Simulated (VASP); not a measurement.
# AgI (F-43m) in VASP: settings compared

Aim: see how the results for AgI move with the level of theory and the settings. Levels: r2SCAN, PBE+D3(BJ). Tasks: single point, relaxation of the atoms.

Everything below comes from runs of VASP 6.6.1. Logs are shortened: lines on timing, memory, paths and dates and some standing lists are left out, and cuts for length are marked.

### 1 The cell of the first run

It takes space group F-43m (No. 216, cubic). The conventional cell has a = 6.755 Å, b = 6.755 Å, c = 6.755 Å, α = 90.00°, β = 90.00°, γ = 90.00°. Ag (site symmetry -43m) has 4 I at 2.93 Å within 3.9 Å. I (site symmetry -43m) has 4 Ag at 2.93 Å within 3.9 Å.

### 2 Single point, r2SCAN

File POSCAR:

```
AgI
1.0
    0.0000000000      3.3777441447      3.3777441447
    3.3777441447      0.0000000000      3.3777441447
    3.3777441447      3.3777441447      0.0000000000
Ag I
1 1
Direct
    0.0000000000      0.0000000000      0.0000000000
    0.7500000000      0.7500000000      0.7500000000
```

File INCAR.step1:

```
SYSTEM = AgI
ALGO     = Normal         ! electronic algorithm
EDIFF    = 1E-5           ! SCF threshold, eV
ENCUT    = 550            ! plane-wave cutoff, eV
GGA      = PE             ! functional
GGA_COMPAT= .False.      
ISMEAR   = 0              ! smearing method
LASPH    = .True.         ! aspherical terms in the spheres
LCHARG   = .False.        ! write CHGCAR
LREAL    = .False.        ! projectors in reciprocal space
LWAVE    = .True.         ! write WAVECAR
NBANDS   = 16             ! bands
NELM     = 120            ! most SCF steps
PREC     = Accurate       ! precision mode
SIGMA    = 0.1            ! smearing width, eV
```

File INCAR.step2:

```
SYSTEM = AgI
ALGO     = Normal         ! electronic algorithm
EDIFF    = 1E-6           ! SCF threshold, eV
ENCUT    = 550            ! plane-wave cutoff, eV
GGA_COMPAT= .False.      
ISIF     = 2              ! what is computed and relaxed
ISMEAR   = 0              ! smearing method
ISTART   = 1            
LASPH    = .True.         ! aspherical terms in the spheres
LCHARG   = .False.        ! write CHGCAR
LMIXTAU  = .True.       
LREAL    = .False.        ! projectors in reciprocal space
LWAVE    = .False.        ! write WAVECAR
METAGGA  = R2SCAN         ! meta-GGA
NBANDS   = 16             ! bands
NELM     = 120            ! most SCF steps
PREC     = Accurate       ! precision mode
SIGMA    = 0.1            ! smearing width, eV
```

File KPOINTS:

```
k-points
0
Gamma
  4 4 4
  0 0 0
```

Potentials or basis: VASP PAW PBE potentials, release 64 (Ag, I).

On the command line:

```
$ cat potpaw_PBE.64/Ag/POTCAR potpaw_PBE.64/I/POTCAR > POTCAR
$ cp INCAR.step1 INCAR
$ mpirun -np 1 vasp_std > vasp.out
$ cp INCAR.step2 INCAR
$ mpirun -np 1 vasp_std > vasp.out
```

OUTCAR:

```text
SYSTEM = AgI
   EDIFF = 1E-6
   ENCUT = 550
   ISIF = 2
   ISMEAR = 0
   ISTART = 1
   LASPH = .True.
   LREAL = .False.
   METAGGA = R2SCAN
   NELM = 120
   PREC = Accurate

 ion  position               nearest neighbor table
   1  0.000  0.000  0.000-   2 2.93   2 2.93   2 2.93   2 2.93
   2  0.750  0.750  0.750-   1 2.93   1 2.93   1 2.93   1 2.93

  LATTYP: Found a face centered cubic cell.
 ALAT       =     6.7554882894

  Lattice vectors:

 A1 = (   0.0000000000,   3.3777441447,   3.3777441447)
 A2 = (   3.3777441447,   0.0000000000,   3.3777441447)
 A3 = (   3.3777441447,   3.3777441447,   0.0000000000)

Analysis of symmetry for initial positions (statically):
=====================================================================
 Subroutine PRICEL returns:
 Original cell was already a primitive cell.

 Routine SETGRP: Setting up the symmetry group for a
 face centered cubic supercell.

 Subroutine GETGRP returns: Found 24 space group operations
 (whereof 24 operations were pure point group operations)
 out of a pool of 48 trial point group operations.

The static configuration has the point symmetry T_d .

Analysis of symmetry for dynamics (positions and initial velocities):
=====================================================================
 Subroutine PRICEL returns:
 Original cell was already a primitive cell.

 Routine SETGRP: Setting up the symmetry group for a
 face centered cubic supercell.

 Subroutine GETGRP returns: Found 24 space group operations
 (whereof 24 operations were pure point group operations)
 out of a pool of 48 trial point group operations.

The dynamic configuration has the point symmetry T_d .

 Subroutine INISYM returns: Found 24 space group operations
 (whereof 24 operations are pure point group operations),
 and found     1 'primitive' translations

----------------------------------------------------------------------------------------

                                     Primitive cell

  volume of cell :      77.0744

  direct lattice vectors                    reciprocal lattice vectors
     0.000000000  3.377744145  3.377744145    -0.148027790  0.148027790  0.148027790
     3.377744145  0.000000000  3.377744145     0.148027790 -0.148027790  0.148027790
     3.377744145  3.377744145  0.000000000     0.148027790  0.148027790 -0.148027790

  length of vectors
[... 64 lines left out ...]
   NELM   =    120;   NELMIN=  2; NELMDL=  0     # of ELM steps
   EDIFF  = 0.1E-05   stopping-criterion for ELM
   LREAL  =      F    real-space projection
   EDIFFG = 0.1E-04   stopping-criterion for IOM
   NSW    =      0    number of steps for IOM
   IBRION =     -1    ionic relax: 0-MD 1-quasi-New 2-CG
   NFREE  =      0    steps in history (QN), initial steepest desc. (CG)
   ISIF   =      2    stress and relaxation
   ISYM   =      2    0-nonsym 1-usesym 2-fastsym
   POTIM  = 0.5000    time-step for ionic-motion
   TEBEG  =    0.0;   TEEND  =   0.0 temperature during run
   PSTRESS=    0.0 pullay stress
   NELECT =      18.0000    total number of electrons
   NUPDOWN=      -1.0000    fix difference up-down
   EMIN   =  10.00;   EMAX   =-10.00  energy-range for DOS
   EFERMI =   0.00;   METHOD = LEGACY
   ISMEAR =     0;   SIGMA  =   0.10  broadening in eV -4-tet -1-fermi 0-gaus
   EFERMI_NEDOS =   21; number of points for ismear=-14 and -15
   IALGO  =     38    algorithm
   IMIX   =      4    mixing-type and parameters
     AMIX     =   0.40;   BMIX     =  1.00
     AMIX_MAG =   1.60;   BMIX_MAG =  1.00
  volume/ion in A,a.u.               =      38.54       260.06
  Fermi-wavevector in a.u.,A,eV,Ry     =   1.008159  1.905144 13.828744  1.016384
  Thomas-Fermi vector in A             =   2.141008
   LORBIT       =      0    0 simple, 1 ext, 2 COOP (PROOUT), +10 PAW based schemes
   METAGGA = R2SCAN    functional components
   LHFCALC =     F    Hartree Fock is set to
   AEXX    =    0.0000 exact exchange contribution
   IVDW    =     0    specifies the selected vdW correction
   LEPSILON=     F    determine dielectric tensor
   LRPA    =     F    only Hartree local field effects (RPA)
 non-spin polarized calculation
 Gauss-broadening in eV      SIGMA  =   0.10
  energy-cutoff  :      550.00
  volume of cell :       77.07
 maximum number of plane-waves:      2276
 NGX is ok and might be reduce to    40

 number of electron      18.0000000 magnetization

 Free energy of the ion-electron system (eV)
  ---------------------------------------------------
  ext. energy  EPLUGINS =         0.00000000
  ---------------------------------------------------
  free energy    TOTEN  =       -46.47503403 eV

  energy without entropy =      -46.47503403  energy(sigma->0) =      -46.47503403

 E-fermi :   2.0831     XC(G=0):  -8.3757

 val. band max:        1.6262051399   @ k =   0.0000   0.0000   0.0000
 cond. band min:       3.4220341138   @ k =   0.0000   0.0000   0.0000
 fundamental gap:      1.7958289739
 Fermi energy:         2.0830850090

 k-point     1 :       0.0000    0.0000    0.0000
  band No.  band energies     occupation
      1     -10.9432      2.00000
      2      -2.0291      2.00000
      3      -2.0291      2.00000
      4      -2.0291      2.00000
      5      -1.0098      2.00000
      6      -1.0098      2.00000
[... 129 lines left out ...]
      3      -1.7009      2.00000
      4      -1.5904      2.00000
      5      -1.0602      2.00000
      6      -0.7997      2.00000
[... 8 lines left out ...]
     15      13.5205      0.00000
     16      13.5522      0.00000

------------------------ aborting loop because EDIFF is reached ----------------------------------------

  FORCE on cell =-STRESS in cart. coord.  units (eV):
  Direction    XX          YY          ZZ          XY          YZ          ZX
  --------------------------------------------------------------------------------------
  -------------------------------------------------------------------------------------
  Total       -0.9189488     -0.9189488     -0.9189488      0.0000000      0.0000000     -0.0000000
  in kB      -19.1025628    -19.1025628    -19.1025628      0.0000000      0.0000000     -0.0000000
  external PRESSURE =     -19.1025628 kB  Pullay stress =       0.0000000 kB

 VOLUME and BASIS-vectors are now :
 -----------------------------------------------------------------------------
  energy-cutoff  :      550.00
  volume of cell :       77.07
      direct lattice vectors                 reciprocal lattice vectors
     0.000000000  3.377744145  3.377744145    -0.148027790  0.148027790  0.148027790
     3.377744145  0.000000000  3.377744145     0.148027790 -0.148027790  0.148027790
     3.377744145  3.377744145  0.000000000     0.148027790  0.148027790 -0.148027790

 POSITION                                       TOTAL-FORCE (eV/Angst)
 -----------------------------------------------------------------------------------
      0.00000      0.00000      0.00000        -0.000000      0.000000     -0.000000
      5.06662      5.06662      5.06662         0.000000     -0.000000      0.000000
 -----------------------------------------------------------------------------------
    total drift:                                0.000000      0.000000      0.000000

  FREE ENERGIE OF THE ION-ELECTRON SYSTEM (eV)
  ---------------------------------------------------
  free  energy   TOTEN  =       -46.4750340268 eV

  energy  without entropy=      -46.4750340268  energy(sigma->0) =      -46.47503403
```

OUTCAR.step1:

```text
SYSTEM = AgI
   EDIFF = 1E-5
   ENCUT = 550
   GGA = PE
   ISMEAR = 0
   LASPH = .True.
   LREAL = .False.
[... 354 lines left out ...]
      0.00000      0.00000      0.00000         0.000000      0.000000      0.000000
      5.06662      5.06662      5.06662        -0.000000     -0.000000     -0.000000
 -----------------------------------------------------------------------------------
    total drift:                               -0.000000     -0.000000      0.000000

  FREE ENERGIE OF THE ION-ELECTRON SYSTEM (eV)
  ---------------------------------------------------
  free  energy   TOTEN  =        -4.7601941250 eV

  energy  without entropy=       -4.7601941250  energy(sigma->0) =       -4.76019413
```

OSZICAR.step1:

```text
N       E                     dE             d eps       ncg     rms          rms(c)
DAV:   1     0.946387373689E+02    0.94639E+02   -0.79404E+03   264   0.979E+02
DAV:   2    -0.988592100634E+00   -0.95627E+02   -0.89241E+02   304   0.199E+02
DAV:   3    -0.477981477081E+01   -0.37912E+01   -0.37817E+01   336   0.402E+01
DAV:   4    -0.483867635386E+01   -0.58862E-01   -0.58859E-01   384   0.472E+00
DAV:   5    -0.483883101191E+01   -0.15466E-03   -0.15466E-03   344   0.243E-01    0.385E+00
DAV:   6    -0.475968947404E+01    0.79142E-01   -0.20014E-01   304   0.624E+00    0.302E+00
DAV:   7    -0.475915490027E+01    0.53457E-03   -0.44240E-02   264   0.123E+00    0.136E+00
DAV:   8    -0.475983879533E+01   -0.68390E-03   -0.31344E-03   312   0.496E-01    0.270E-01
DAV:   9    -0.476010962131E+01   -0.27083E-03   -0.48054E-04   304   0.252E-01    0.571E-02
DAV:  10    -0.476015026426E+01   -0.40643E-04   -0.33742E-05   320   0.635E-02    0.219E-02
DAV:  11    -0.476019418433E+01   -0.43920E-04   -0.52907E-05   296   0.514E-02    0.135E-02
DAV:  12    -0.476019412502E+01    0.59317E-07   -0.32357E-06   256   0.160E-02
   1 F= -.47601941E+01 E0= -.47601941E+01  d E =-.154078E-11
```

Wall time 62 s (1 thread of AMD EPYC 7R13 (Zen 3), shared host); peak memory 0.22 GiB.

What came out:

```yaml
Free_energy: -46.4750 eV
Pressure: -1.9 GPa
Band_gap_on_the_k_mesh: 1.80 eV
```

Levels at points of the mesh, in eV from the valence-band top:
| k point | band 7 | band 8 | band 9 | band 10 | band 11 | band 12 |
| --- | --- | --- | --- | --- | --- | --- |
| (0.00, 0.00, 0.00) | 0.00 | 0.00 | 0.00 | 1.80 | 6.44 | 6.44 |
| (0.50, 0.00, 0.00) | -2.53 | -0.58 | -0.58 | 3.26 | 6.81 | 6.81 |
| (0.50, 0.50, 0.00) | -2.19 | -1.46 | -1.46 | 4.19 | 4.25 | 8.58 |

Caveat: the PAW data sets were made with another functional, which shifts forces and pressure a little; spin-orbit coupling is left out, which moves the levels of the heavy elements.

### 3 Relaxation of the atoms, PBE+D3(BJ)

This run uses another cell than the first one, of 35.36 Å³/atom.

File INCAR:

```
PREC = Accurate
ENCUT = 450
EDIFF = 1E-7
ISMEAR = 0
SIGMA = 0.1
LREAL = F
LASPH = T
NELM = 120
ALGO = Normal
ISIF = 2
LWAVE = F
LCHARG = F
GGA = PE
IVDW = 12
IBRION = 2
NSW = 50
EDIFFG = -0.07
GGA_COMPAT = F
NELMIN = 4
```

File KPOINTS:

```
Automatic mesh
0
Gamma
  4 4 4
```

File POSCAR:

```
AgI
1.0
    0.0000000000      3.2820957782      3.2820957782
    3.2820957782      0.0000000000      3.2820957782
    3.2820957782      3.2820957782      0.0000000000
Ag I
1 1
Direct
    0.0000000000      0.0000000000      0.0000000000
    0.7500000000      0.7500000000      0.7500000000
```

Potentials or basis: VASP PAW PBE potentials, release 64 (Ag, I).

On the command line:

```
$ cat potpaw_PBE.64/Ag/POTCAR potpaw_PBE.64/I/POTCAR > POTCAR
$ mpirun -np 1 vasp_std > vasp.out
```

Wall time 7 s (1 thread of AMD EPYC 7R13 (Zen 3), shared host); peak memory 0.15 GiB.

The run converged. Its results:

| Item | Value |
| --- | --- |
| Free energy | -5.3918 eV |
| Pressure after relaxing | -0.8 GPa |
| Band gap on the k mesh | 1.34 eV |
| Dispersion energy per atom | -0.311 eV |

Final structure:
```cif
data_structure
_symmetry_space_group_name_H-M 'P 1'
_symmetry_Int_Tables_number 1
_cell_length_a 4.6416
_cell_length_b 4.6416
_cell_length_c 4.6416
_cell_angle_alpha 60.000
_cell_angle_beta 60.000
_cell_angle_gamma 60.000
_cell_volume 70.71
loop_
_atom_site_label
_atom_site_type_symbol
_atom_site_fract_x
_atom_site_fract_y
_atom_site_fract_z
_atom_site_occupancy
Ag1 Ag 0.00000 0.00000 0.00000 1
I1 I 0.75000 0.75000 0.75000 1
```

Levels at points of the mesh, in eV from the valence-band top:
```
           k point  band 7  band 8  band 9  band 10  band 11  band 12
(0.00, 0.00, 0.00)    0.00    0.00    0.00     1.34     5.80     5.80
(0.50, 0.00, 0.00)   -2.81   -0.68   -0.68     2.77     6.27     6.27
(0.50, 0.50, 0.00)   -2.49   -1.68   -1.68     3.70     3.85     8.40
```

Caveat: the relaxation stopped at its first step, so nothing moved; spin-orbit coupling is left out, which moves the levels of the heavy elements.
